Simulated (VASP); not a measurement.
# SiO2 (P1) in VASP: single point with PBE

Aim: the single point of SiO2 with PBE.

Program: VASP 6.6.1. These are calculated values, not measurements. Logs are shortened: lines on timing, memory, paths and dates and some standing lists are left out, and cuts for length are marked.

### 1 The cell of the first run

The typed cell holds 12 atoms: a = 5.077 Å, b = 5.074 Å, c = 8.837 Å, α = 73.75°, β = 73.73°, γ = 60.96°.

### 2 Single point, PBE

INCAR

```
SYSTEM = SiO2
PREC = Accurate ; ENCUT = 520
EDIFF = 1E-7 ; ISMEAR = 0
SIGMA = 0.1 ; LREAL = .False.
LASPH = .True. ; NELM = 80
ALGO = Normal ; ISIF = 2
LWAVE = .False. ; LCHARG = .False.
GGA = PE ; NBANDS = 44
```

KPOINTS

```
Automatic mesh
0
Gamma
  4 4 4
  0 0 0
```

POSCAR

```
SiO2
1.0
   -0.0289714394      3.5650399294      3.6149134283
    3.6117179545      3.5636621325     -0.0261584515
   -3.6414032836      7.1835754120     -3.6370040193
Si O
4 8
Direct
    0.3997448833      0.3503822233      0.8748527651
    0.8506632331      0.8999006829      0.3748171286
    0.0196792746     -0.0203577644      0.9999676056
    0.4799207835      0.5199918541      0.5000384710
    0.6982779274      0.0758855290      0.9473896115
    0.1310868967      0.7530899662      0.4731510886
    0.1583556389      0.2157598987      0.8913531312
    0.7172009959      0.6573301424      0.3916414140
    0.2523072613      0.6298029949      0.9742095278
    0.5761609150      0.1976110012      0.4482663009
    0.4969159220      0.4718594674      0.6872622237
    0.9696862683      0.9987440044      0.1870507320
```

Potentials or basis: VASP PAW PBE potentials, release 64 (Si, O).

Launch:

```bash
$ cat potpaw_PBE.64/Si/POTCAR potpaw_PBE.64/O/POTCAR > POTCAR
$ mpirun -np 1 vasp_std > vasp.out
```

OUTCAR:

```text
SYSTEM = SiO2
   PREC = Accurate
   ENCUT = 520
   EDIFF = 1E-7
   ISMEAR = 0
   LREAL = .False.
   LASPH = .True.
   NELM = 80
   ISIF = 2
   GGA = PE

 ion  position               nearest neighbor table
   1  0.400  0.350  0.875-  11 1.62   9 1.62   5 1.63   7 1.63   3 3.11   3 3.12   4 3.14
   2  0.851  0.900  0.375-  12 1.62   6 1.62  10 1.63   8 1.63   4 3.11   4 3.11   3 3.14
   3  0.020  0.980  1.000-   9 1.62  12 1.62   5 1.63   7 1.63   1 3.11   1 3.12   2 3.14
   4  0.480  0.520  0.500-   6 1.62  11 1.62  10 1.63   8 1.63   2 3.11   2 3.11   1 3.14
   5  0.698  0.076  0.947-   3 1.63   1 1.63
   6  0.131  0.753  0.473-   4 1.62   2 1.62
   7  0.158  0.216  0.891-   1 1.63   3 1.63
   8  0.717  0.657  0.392-   2 1.63   4 1.63
   9  0.252  0.630  0.974-   3 1.62   1 1.62
  10  0.576  0.198  0.448-   4 1.63   2 1.63
  11  0.497  0.472  0.687-   1 1.62   4 1.62
  12  0.970  0.999  0.187-   2 1.62   3 1.62

  Warning from LATTYP: Got some problem with cell dimensions!
  Tried to take original basis but could not verify dimensions!
  LATTYP: Found a triclinic cell.
 ALAT       =     5.0771988475
 B/A-ratio  =     1.0141385283
 C/A-ratio  =     1.7405133279
 COS(alpha) =     0.0005389474
 COS(beta)  =     0.2801126391
 COS(gamma) =     0.5077017516

  Lattice vectors:

 A1 = (   0.0289714394,  -3.5650399294,  -3.6149134283)
 A2 = (   3.6406893939,  -0.0013777969,  -3.6410718798)
 A3 = (   3.6414032836,  -7.1835754120,   3.6370040193)

Analysis of symmetry for initial positions (statically):
=====================================================================
 Subroutine PRICEL returns:
 Original cell was already a primitive cell.

 Routine SETGRP: Setting up the symmetry group for a
 triclinic supercell.

 Subroutine GETGRP returns: Found  1 space group operations
 (whereof  1 operations were pure point group operations)
 out of a pool of  2 trial point group operations.

The static configuration has the point symmetry C_1 .

Analysis of symmetry for dynamics (positions and initial velocities):
=====================================================================
 Subroutine PRICEL returns:
 Original cell was already a primitive cell.

 Routine SETGRP: Setting up the symmetry group for a
 triclinic supercell.

 Subroutine GETGRP returns: Found  1 space group operations
 (whereof  1 operations were pure point group operations)
 out of a pool of  2 trial point group operations.
[... 131 lines left out ...]
   PSTRESS=    0.0 pullay stress
   NELECT =      64.0000    total number of electrons
   NUPDOWN=      -1.0000    fix difference up-down
   EMIN   =  10.00;   EMAX   =-10.00  energy-range for DOS
   EFERMI =   0.00;   METHOD = LEGACY
   ISMEAR =     0;   SIGMA  =   0.10  broadening in eV -4-tet -1-fermi 0-gaus
   EFERMI_NEDOS =   21; number of points for ismear=-14 and -15
   IALGO  =     38    algorithm
   IMIX   =      4    mixing-type and parameters
     AMIX     =   0.40;   BMIX     =  1.00
     AMIX_MAG =   1.60;   BMIX_MAG =  1.00
  volume/ion in A,a.u.               =      15.69       105.86
  Fermi-wavevector in a.u.,A,eV,Ry     =   1.142612  2.159224 17.763257  1.305563
  Thomas-Fermi vector in A             =   2.279310
   LORBIT       =      0    0 simple, 1 ext, 2 COOP (PROOUT), +10 PAW based schemes
   GGA     = PE    functional components
   LHFCALC =     F    Hartree Fock is set to
   AEXX    =    0.0000 exact exchange contribution
   IVDW    =     0    specifies the selected vdW correction
   LEPSILON=     F    determine dielectric tensor
   LRPA    =     F    only Hartree local field effects (RPA)
 non-spin polarized calculation
 Gauss-broadening in eV      SIGMA  =   0.10
  energy-cutoff  :      520.00
  volume of cell :      188.24
 maximum number of plane-waves:      5094
 NGX is ok and might be reduce to    40
   NGX = 19   NGY = 19   NGZ = 33

 number of electron      63.9999998 magnetization

 Free energy of the ion-electron system (eV)
  ---------------------------------------------------
  ext. energy  EPLUGINS =         0.00000000
  ---------------------------------------------------
  free energy    TOTEN  =       -94.97315181 eV

  energy without entropy =      -94.97315181  energy(sigma->0) =      -94.97315181

 E-fermi :  -0.1136     XC(G=0):  -7.9509

 val. band max:       -0.5291333899   @ k =   0.5000   0.5000  -0.0000
 cond. band min:       5.0266444117   @ k =   0.0000   0.0000   0.0000
 fundamental gap:      5.5557778016
 Fermi energy:        -0.1136427858

 k-point     1 :       0.0000    0.0000    0.0000
  band No.  band energies     occupation
      1     -19.7941      2.00000
      2     -19.3774      2.00000
      3     -18.4216      2.00000
      4     -17.8159      2.00000
      5     -17.8095      2.00000
      6     -17.7990      2.00000
[... 1117 lines left out ...]
     43      10.6057      0.00000
     44      10.8272      0.00000

 [... further k-points ...]

------------------------ aborting loop because EDIFF is reached ----------------------------------------

  FORCE on cell =-STRESS in cart. coord.  units (eV):
  Direction    XX          YY          ZZ          XY          YZ          ZX
  --------------------------------------------------------------------------------------
  -------------------------------------------------------------------------------------
  Total        0.0522457      0.0255942      0.0572607      0.0019531     -0.0120211     -0.0006549
  in kB        0.4446859      0.2178436      0.4873707      0.0166239     -0.1023169     -0.0055744
  external PRESSURE =       0.3833000 kB  Pullay stress =       0.0000000 kB

 VOLUME and BASIS-vectors are now :
 -----------------------------------------------------------------------------
  energy-cutoff  :      520.00
  volume of cell :      188.24
      direct lattice vectors                 reciprocal lattice vectors
    -0.028971439  3.565039929  3.614913428    -0.067856246  0.070289034  0.206768684
     3.611717954  3.563662133 -0.026158451     0.206833966  0.070488997 -0.067858835
    -3.641403284  7.183575412 -3.637004019    -0.068931711  0.069355131 -0.068950714

 POSITION                                       TOTAL-FORCE (eV/Angst)
 -----------------------------------------------------------------------------------
     -1.93179      8.95832     -1.74597         0.000654      0.004689      0.005851
      1.86068      8.93212      1.68832         0.005432      0.004971      0.001203
     -0.10366     10.74461     -3.59137        -0.007136      0.000502      0.000320
      0.04332      7.15608     -0.09737         0.001717      0.000455     -0.007728
     -3.19598      9.56546     -0.92343         0.000420      0.001869     -0.000217
      0.99322      6.55000     -1.26668         0.000926     -0.004455      0.003035
     -2.47110      7.73654     -2.67506        -0.000994      0.001224      0.000086
      0.92719      7.71274      1.15102        -0.000102      0.000646     -0.002157
     -1.28013     10.14220     -2.64761         0.002997     -0.004215      0.001520
     -0.93530      5.97841      0.44726         0.000837      0.001366      0.000733
     -0.81277      8.39007     -0.71561        -0.002984     -0.003653     -0.000716
      2.89796      8.35985      2.79890        -0.001765     -0.003399     -0.001931
 -----------------------------------------------------------------------------------
    total drift:                               -0.000232      0.000873     -0.000087

  FREE ENERGIE OF THE ION-ELECTRON SYSTEM (eV)
  ---------------------------------------------------
  free  energy   TOTEN  =       -94.9731518095 eV

  energy  without entropy=      -94.9731518095  energy(sigma->0) =      -94.97315181
```

stdout:

```text
POSCAR found type information on POSCAR SiO
 POSCAR found :  2 types and      12 ions
 scaLAPACK will be used
 LDA part: xc-table for (Slater+PW92), standard interpolation
 POSCAR, INCAR and KPOINTS ok, starting setup
 FFT: planning ... GRIDC
 FFT: planning ... GRID_SOFT
 FFT: planning ... GRID
 WAVECAR not read
 entering main loop
```

It took 5 min on 1 thread of Intel Xeon Platinum 8375C at 2.90GHz (Ice Lake), shared host; peak memory 0.43 GiB.

Results:

* Free energy: -94.9732 eV
* Pressure: 0.0 GPa
* Largest force: 0.008 eV/Å
* Band gap on the k mesh: 5.56 eV (least direct gap 5.59 eV)

Forces in eV/Å, atoms in the order of the input:
```
Si   0.001  0.005  0.006
Si   0.005  0.005  0.001
Si  -0.007  0.001  0.000
Si   0.002  0.000 -0.008
O    0.000  0.002  0.000
O    0.001 -0.004  0.003
O   -0.001  0.001  0.000
O    0.000  0.001 -0.002
O    0.003 -0.004  0.002
O    0.001  0.001  0.001
O   -0.003 -0.004 -0.001
O   -0.002 -0.003 -0.002
```

A k mesh can miss the band edges.
